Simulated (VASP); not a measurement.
# MgO (P6_3mc) in VASP: notebook

MgO is run at these levels: HSE06; tasks: single point.

Program: VASP 6.6.1. These are calculated values, not measurements. Logs are shortened: lines on timing, memory, paths and dates and some standing lists are left out, and cuts for length are marked.

**1. The cell of the first run**

The structure is hexagonal, space group P6_3mc (No. 186). Conventional cell: a = 3.288 Å, b = 3.288 Å, c = 5.135 Å, α = 90.00°, β = 90.00°, γ = 120.00°. Within 2.6 Å of Mg (site symmetry 3m) lie 4 O at 1.98 to 2.00 Å. Within 2.6 Å of O (site symmetry 3m) lie 4 Mg at 1.98 to 2.00 Å.

**2. Single point, HSE06 (uniaxial z strain +2.0%)**

POSCAR reads:

```
MgO
1.0
    3.2882172281      0.0000000000      0.0000000000
   -1.6441086140      2.8476796527      0.0000000000
    0.0000000000      0.0000000000      5.1350536003
Mg O
2 2
Direct
    0.3333333333      0.6666666667     -0.0070092543
    0.6666666667      0.3333333333      0.4929907457
    0.3333333333      0.6666666667      0.3820092543
    0.6666666667      0.3333333333      0.8820092543
```

INCAR.step1 reads:

```
SYSTEM = MgO
PREC = Accurate
ENCUT = 520
EDIFF = 1E-5
ISMEAR = 0
SIGMA = 0.01
LREAL = .FALSE.
LASPH = .TRUE.
NELM = 60
ALGO = Normal
ISIF = 2
LWAVE = .TRUE.
GGA = PE
NBANDS = 16
```

INCAR.step2 reads:

```
SYSTEM = MgO
PREC = Accurate
ENCUT = 520
EDIFF = 1E-7
ISMEAR = 0
SIGMA = 0.01
LREAL = .FALSE.
LASPH = .TRUE.
NELM = 60
ALGO = Normal
ISIF = 2
LWAVE = .FALSE.
LCHARG = .TRUE.
GGA = PE
LHFCALC = .TRUE.
HFSCREEN = 0.2079
PRECFOCK = Normal
LELF = .TRUE.
LVHAR = .TRUE.
ISTART = 1
NBANDS = 16
```

KPOINTS reads:

```
regular mesh
0
G
  6 6 4
  0 0 0
```

Potentials or basis: VASP PAW PBE potentials, release 64 (Mg, O).

On the command line:

```bash
cat potpaw_PBE.64/Mg/POTCAR potpaw_PBE.64/O/POTCAR > POTCAR
cp INCAR.step1 INCAR
mpirun -np 1 vasp_std > vasp.out
cp INCAR.step2 INCAR
mpirun -np 1 vasp_std > vasp.out
```

OUTCAR:

```text
SYSTEM = MgO
   PREC = Accurate
   ENCUT = 520
   EDIFF = 1E-7
   ISMEAR = 0
   LREAL = .FALSE.
   LASPH = .TRUE.
   NELM = 60
   ISIF = 2
   GGA = PE
   LHFCALC = .TRUE.
   HFSCREEN = 0.2079
   PRECFOCK = Normal
   ISTART = 1

 ion  position               nearest neighbor table
   1  0.333  0.667  0.993-   4 1.98   4 1.98   4 1.98   3 2.00   2 3.19   2 3.19   2 3.19   2 3.19
                             2 3.19   2 3.19
   2  0.667  0.333  0.493-   3 1.98   3 1.98   3 1.98   4 2.00   1 3.19   1 3.19   1 3.19   1 3.19
                             1 3.19   1 3.19
   3  0.333  0.667  0.382-   2 1.98   2 1.98   2 1.98   1 2.00
   4  0.667  0.333  0.882-   1 1.98   1 1.98   1 1.98   2 2.00

  LATTYP: Found a hexagonal cell.
 ALAT       =     3.2882172281
 C/A-ratio  =     1.5616527875

  Lattice vectors:

 A1 = (   3.2882172281,   0.0000000000,   0.0000000000)
 A2 = (  -1.6441086140,   2.8476796527,   0.0000000000)
 A3 = (   0.0000000000,   0.0000000000,   5.1350536003)

Analysis of symmetry for initial positions (statically):
=====================================================================
 Subroutine PRICEL returns:
 Original cell was already a primitive cell.

 Routine SETGRP: Setting up the symmetry group for a
 hexagonal supercell.

 Subroutine GETGRP returns: Found 12 space group operations
 (whereof  6 operations were pure point group operations)
 out of a pool of 24 trial point group operations.

The static configuration has the point symmetry C_3v.
 The point group associated with its full space group is C_6v.

Analysis of symmetry for dynamics (positions and initial velocities):
=====================================================================
 Subroutine PRICEL returns:
 Original cell was already a primitive cell.

 Routine SETGRP: Setting up the symmetry group for a
 hexagonal supercell.

 Subroutine GETGRP returns: Found 12 space group operations
 (whereof  6 operations were pure point group operations)
 out of a pool of 24 trial point group operations.

The dynamic configuration has the point symmetry C_3v.
 The point group associated with its full space group is C_6v.

 Subroutine INISYM returns: Found 12 space group operations
 (whereof  6 operations are pure point group operations),
 and found     1 'primitive' translations

----------------------------------------------------------------------------------------

                                     Primitive cell

  volume of cell :      48.0836

  direct lattice vectors                    reciprocal lattice vectors
     3.288217228  0.000000000  0.000000000     0.304116161  0.175581547  0.000000000
    -1.644108614  2.847679653  0.000000000     0.000000000  0.351163095  0.000000000
     0.000000000  0.000000000  5.135053600     0.000000000  0.000000000  0.194739934

  length of vectors
     3.288217228  3.288217228  5.135053600     0.351163095  0.351163095  0.194739934

  position of ions in fractional coordinates (direct lattice)
     0.333333333  0.666666667  0.992990746
     0.666666667  0.333333333  0.492990746
     0.333333333  0.666666667  0.382009254
     0.666666667  0.333333333  0.882009254

  ion indices of the primitive-cell ions
   primitive index   ion index
                 1           1
                 2           2
                 3           3
                 4           4

----------------------------------------------------------------------------------------

 KPOINTS: regular mesh

Automatic generation of k-mesh.
 Grid dimensions read from file:
 generate k-points for:    6    6    4

 Generating k-lattice:

  Cartesian coordinates                     Fractional coordinates (reciprocal lattice)
     0.050686027  0.029263591  0.000000000     0.166666667  0.000000000  0.000000000
     0.000000000  0.058527182  0.000000000     0.000000000  0.166666667  0.000000000
     0.000000000  0.000000000  0.048684984     0.000000000  0.000000000  0.250000000

  Length of vectors
     0.058527182  0.058527182  0.048684984

  Shift w.r.t. Gamma in fractional coordinates (k-lattice)
     0.000000000  0.000000000  0.000000000

 Subroutine IBZKPT returns following result:
 ===========================================

 Found     21 irreducible k-points:

 Following reciprocal coordinates:
            Coordinates               Weight
  0.000000  0.000000  0.000000      1.000000
  0.166667  0.000000  0.000000      6.000000
  0.333333  0.000000  0.000000      6.000000
  0.500000  0.000000  0.000000      3.000000
  0.166667  0.166667  0.000000      6.000000
  0.333333  0.166667  0.000000     12.000000
[... 13 lines left out ...]
  0.333333  0.166667  0.500000     12.000000
  0.333333  0.333333  0.500000      2.000000
   k-points           NKPTS =     21   k-points in BZ     NKDIM =    144   number of bands    NBANDS=     16
   number of dos      NEDOS =    301   number of ions     NIONS =      4
   total plane-waves  NPLWV =  23040
   dimension x,y,z NGX =    24 NGY =   24 NGZ =   40
   dimension x,y,z NGXF=    48 NGYF=   48 NGZF=   80
   ions per type =               2   2
   NGX,Y,Z   is equivalent  to a cutoff of  12.13, 12.13, 12.95 a.u.
   NGXF,Y,Z  is equivalent  to a cutoff of  24.27, 24.27, 25.90 a.u.
 SYSTEM =  MgO
   PREC   = accura    normal or accurate (medium, high low for compatibility)
   ISTART =      1    job   : 0-new  1-cont  2-samecut
   ICHARG =      0    charge: 1-file 2-atom 10-const
   ISPIN  =      1    spin polarized calculation?
   LNONCOLLINEAR =      F non collinear calculations
   LSORBIT =      F    spin-orbit coupling
   LASPH  =      T    aspherical Exc in radial PAW
   ENCUT  =  520.0 eV  38.22 Ry    6.18 a.u.   6.11  6.11  9.55*2*pi/ulx,y,z
   NELM   =     60;   NELMIN=  2; NELMDL=  0     # of ELM steps
   EDIFF  = 0.1E-06   stopping-criterion for ELM
   LREAL  =      F    real-space projection
   EDIFFG = 0.1E-05   stopping-criterion for IOM
   NSW    =      0    number of steps for IOM
   IBRION =     -1    ionic relax: 0-MD 1-quasi-New 2-CG
   NFREE  =      0    steps in history (QN), initial steepest desc. (CG)
   ISIF   =      2    stress and relaxation
   ISYM   =      3    0-nonsym 1-usesym 2-fastsym
   POTIM  = 0.5000    time-step for ionic-motion
   TEBEG  =    0.0;   TEEND  =   0.0 temperature during run
   PSTRESS=    0.0 pullay stress
   NELECT =      16.0000    total number of electrons
   NUPDOWN=      -1.0000    fix difference up-down
   EMIN   =  10.00;   EMAX   =-10.00  energy-range for DOS
   EFERMI =   0.00;   METHOD = LEGACY
   ISMEAR =     0;   SIGMA  =   0.01  broadening in eV -4-tet -1-fermi 0-gaus
   EFERMI_NEDOS =   21; number of points for ismear=-14 and -15
   IALGO  =     38    algorithm
   IMIX   =      1    mixing-type and parameters
     AMIX     =   0.40;   BMIX     =  1.00
     AMIX_MAG =   1.60;   BMIX_MAG =  1.00
  volume/ion in A,a.u.               =      12.02        81.12
  Fermi-wavevector in a.u.,A,eV,Ry     =   1.134443  2.143786 17.510162  1.286961
  Thomas-Fermi vector in A             =   2.271147
   LORBIT       =      0    0 simple, 1 ext, 2 COOP (PROOUT), +10 PAW based schemes
   GGA     = PE    functional components
   LHFCALC =     T    Hartree Fock is set to
   PRECFOCK=normal    Normal, Fast or Accurate (Low or Medium for compatibility)
   ENCUT4O =  -1.0   cutoff for four orbital integrals eV
   NKREDX  =     1    reduce k-point grid by
   NKREDY  =     1    reduce k-point grid by
   NKREDZ  =     1    reduce k-point grid by
   AEXX    =    0.2500 exact exchange contribution
   HFSCREEN=    0.2079 screening length (either q_TF or 0.3 A-1)
   HFSCREENC=   0.2079 screening length for correlation (either q_TF or 0.3 A-1)
   ENCUTFOCK=  -1.0 apply spherical cutoff to Coloumb kernel
   IVDW    =     0    specifies the selected vdW correction
   LEPSILON=     F    determine dielectric tensor
   LRPA    =     F    only Hartree local field effects (RPA)
 non-spin polarized calculation
 Gauss-broadening in eV      SIGMA  =   0.01
  energy-cutoff  :      520.00
  volume of cell :       48.08
 maximum number of plane-waves:      1314
  NGX = 20; NGY = 20; NGZ = 30

 number of electron      16.0000008 magnetization

 Free energy of the ion-electron system (eV)
  ---------------------------------------------------
  ext. energy  EPLUGINS =         0.00000000
  ---------------------------------------------------
  free energy    TOTEN  =       -28.02315618 eV

  energy without entropy =      -28.02315618  energy(sigma->0) =      -28.02315618

 E-fermi :  -0.2516     XC(G=0):  -7.9660

 val. band max:       -0.3069215851   @ k =   0.0000   0.0000   0.0000
 cond. band min:       4.7808518861   @ k =   0.0000   0.0000   0.0000
 fundamental gap:      5.0877734712
 Fermi energy:        -0.2516294338

 k-point     1 :       0.0000    0.0000    0.0000
  band No.  band energies     occupation
      1     -17.8758      2.00000
      2     -17.1153      2.00000
      3      -3.6574      2.00000
      4      -0.9018      2.00000
      5      -0.9018      2.00000
      6      -0.5886      2.00000
[... 8 lines left out ...]
     15      18.3485      0.00000
     16      18.3485      0.00000

 k-point     2 :       0.1667    0.0000    0.0000
  band No.  band energies     occupation
      1     -17.7371      2.00000
      2     -17.0631      2.00000
      3      -3.3710      2.00000
      4      -1.6119      2.00000
      5      -1.2718      2.00000
      6      -1.0735      2.00000
[... 8 lines left out ...]
     15      17.3226      0.00000
     16      17.6880      0.00000

 k-point     3 :       0.3333    0.0000    0.0000
  band No.  band energies     occupation
      1     -17.4206      2.00000
      2     -16.9827      2.00000
      3      -2.8905      2.00000
      4      -2.6301      2.00000
      5      -2.1591      2.00000
      6      -1.3499      2.00000
[... 8 lines left out ...]
     15      16.1274      0.00000
     16      17.6010      0.00000
[... 305 lines left out ...]
 k-point    20 :       0.3333    0.1667    0.5000
  band No.  band energies     occupation
      1     -17.0940      2.00000
      2     -17.0940      2.00000
      3      -3.1977      2.00000
      4      -3.1977      2.00000
      5      -1.6945      2.00000
      6      -1.6945      2.00000
[... 8 lines left out ...]
     15      17.0159      0.00000
     16      17.0159      0.00000

 k-point    21 :       0.3333    0.3333    0.5000
  band No.  band energies     occupation
      1     -17.0405      2.00000
      2     -17.0405      2.00000
      3      -2.8854      2.00000
      4      -2.8854      2.00000
      5      -2.3880      2.00000
      6      -2.3880      2.00000
[... 8 lines left out ...]
     15      17.3889      0.00000
     16      17.3889      0.00000

------------------------ aborting loop because EDIFF is reached ----------------------------------------

  FORCE on cell =-STRESS in cart. coord.  units (eV):
  Direction    XX          YY          ZZ          XY          YZ          ZX
  --------------------------------------------------------------------------------------
  -------------------------------------------------------------------------------------
  Total       -0.5884237     -0.5884237     -0.8143078     -0.0000000     -0.0000000      0.0000000
  in kB      -19.6066839    -19.6066839    -27.1332951     -0.0000000     -0.0000000      0.0000000
  external PRESSURE =     -22.1155543 kB  Pullay stress =       0.0000000 kB

 VOLUME and BASIS-vectors are now :
 -----------------------------------------------------------------------------
  energy-cutoff  :      520.00
  volume of cell :       48.08
      direct lattice vectors                 reciprocal lattice vectors
     3.288217228  0.000000000  0.000000000     0.304116161  0.175581547  0.000000000
    -1.644108614  2.847679653  0.000000000     0.000000000  0.351163095  0.000000000
     0.000000000  0.000000000  5.135053600     0.000000000  0.000000000  0.194739934

 POSITION                                       TOTAL-FORCE (eV/Angst)
 -----------------------------------------------------------------------------------
     -0.00000      1.89845      5.09906         0.000000     -0.000000      0.003119
      1.64411      0.94923      2.53153        -0.000000      0.000000      0.003119
     -0.00000      1.89845      1.96164        -0.000000     -0.000000     -0.003119
      1.64411      0.94923      4.52916         0.000000      0.000000     -0.003119
 -----------------------------------------------------------------------------------
    total drift:                                0.000000     -0.000000     -0.000406

  FREE ENERGIE OF THE ION-ELECTRON SYSTEM (eV)
  ---------------------------------------------------
  free  energy   TOTEN  =       -28.0231561758 eV

  energy  without entropy=      -28.0231561758  energy(sigma->0) =      -28.02315618
```

It took 31 min on 1 thread of Intel Xeon Platinum 8488C (Sapphire Rapids), shared host; peak memory 0.28 GiB.

What came out:

* Free energy: -28.0232 eV
* Pressure: -2.2 GPa
* Largest force: 0.003 eV/Å
* Band gap on the k mesh: 5.09 eV

Forces in eV/Å, atoms in the order of the input:
```
Mg   0.000  0.000  0.003
Mg   0.000  0.000  0.003
O    0.000  0.000 -0.003
O    0.000  0.000 -0.003
```

Levels at points of the mesh, in eV from the valence-band top:
| k point | band 6 | band 7 | band 8 | band 9 | band 10 | band 11 |
| --- | --- | --- | --- | --- | --- | --- |
| (0.00, 0.00, 0.00) | -0.28 | -0.28 | 0.00 | 5.09 | 10.26 | 12.04 |
| (0.50, 0.00, 0.00) | -1.16 | -0.78 | -0.43 | 9.63 | 9.70 | 11.01 |
| (0.00, 0.00, 0.50) | -0.44 | -0.44 | -0.44 | 7.61 | 7.61 | 14.88 |
| (0.50, 0.00, 0.50) | -0.82 | -0.71 | -0.71 | 9.08 | 9.08 | 12.75 |

Caveat: the cell differs from its parent crystal (uniaxial z strain +2.0%); the structure was generated, so it needn't be the stable form of MgO; the PAW data sets were made with another functional, which shifts forces and pressure a little.

**3. Single point, HSE06 (uniaxial z strain +3.0%)**

POSCAR reads:

```
MgO
1.0
    3.2882172281      0.0000000000      0.0000000000
   -1.6441086140      2.8476796527      0.0000000000
    0.0000000000      0.0000000000      5.1853972630
Mg O
2 2
Direct
    0.3333333333      0.6666666667     -0.0057557920
    0.6666666667      0.3333333333      0.4942442080
    0.3333333333      0.6666666667      0.3807557920
    0.6666666667      0.3333333333      0.8807557920
```

INCAR.step1 reads:

```
PREC = Accurate
ENCUT = 520
EDIFF = 1E-5
ISMEAR = 0
SIGMA = 0.01
LREAL = False
LASPH = True
NELM = 80
ALGO = Normal
ISIF = 2
LWAVE = True
LCHARG = False
NBANDS = 16
GGA = PE
```

INCAR.step2 reads:

```
PREC = Accurate
ENCUT = 520
EDIFF = 1E-7
ISMEAR = 0
SIGMA = 0.01
LREAL = False
LASPH = True
NELM = 80
ALGO = Normal
ISIF = 2
LWAVE = False
LCHARG = False
GGA = PE
LHFCALC = True
HFSCREEN = 0.2079
PRECFOCK = Normal
NBANDS = 16
ISTART = 1
```

KPOINTS reads:

```
regular mesh
0
Gamma
  6 6 4
```

Potentials or basis: VASP PAW PBE potentials, release 64 (Mg, O).

On the command line:

```bash
cat potpaw_PBE.64/Mg/POTCAR potpaw_PBE.64/O/POTCAR > POTCAR
cp INCAR.step1 INCAR
mpirun -np 1 vasp_std > vasp.out
cp INCAR.step2 INCAR
mpirun -np 1 vasp_std > vasp.out
```

Run time: 34 min. Hardware: 1 thread of Intel Xeon Platinum 8488C (Sapphire Rapids), shared host; peak memory 0.28 GiB.

Results (log left out):

* Free energy: -28.0135 eV
* Pressure: -3.2 GPa
* Band gap on the k mesh: 5.06 eV

Forces in eV/Å, atoms in the order of the input:
```
Mg   0.000  0.000  0.002
Mg   0.000  0.000  0.002
O    0.000  0.000 -0.002
O    0.000  0.000 -0.002
```

Stress tensor (GPa, compression positive):
```
-2.76  0.00  0.00
 0.00 -2.76  0.00
 0.00  0.00 -4.20
```

Levels at points of the mesh, in eV from the valence-band top:
```tsv
k point	band 4	band 5	band 6	band 7	band 8	band 9	band 10	band 11	band 12	band 13
(0.00, 0.00, 0.00)	-0.52	-0.52	-0.23	-0.23	0.00	5.06	10.22	11.92	16.32	16.32
(0.50, 0.00, 0.00)	-2.22	-1.68	-1.09	-0.75	-0.39	9.64	9.64	10.97	12.56	14.94
(0.00, 0.00, 0.50)	-1.97	-0.38	-0.38	-0.38	-0.38	7.56	7.56	14.76	14.76	16.81
(0.50, 0.00, 0.50)	-3.07	-0.76	-0.76	-0.68	-0.68	9.06	9.06	12.70	12.70	15.37
```

Caveat: the cell differs from its parent crystal (uniaxial z strain +3.0%); the cell stands under tension; the structure was generated, so it needn't be the stable form of MgO; the PAW data sets were made with another functional, which shifts forces and pressure a little.
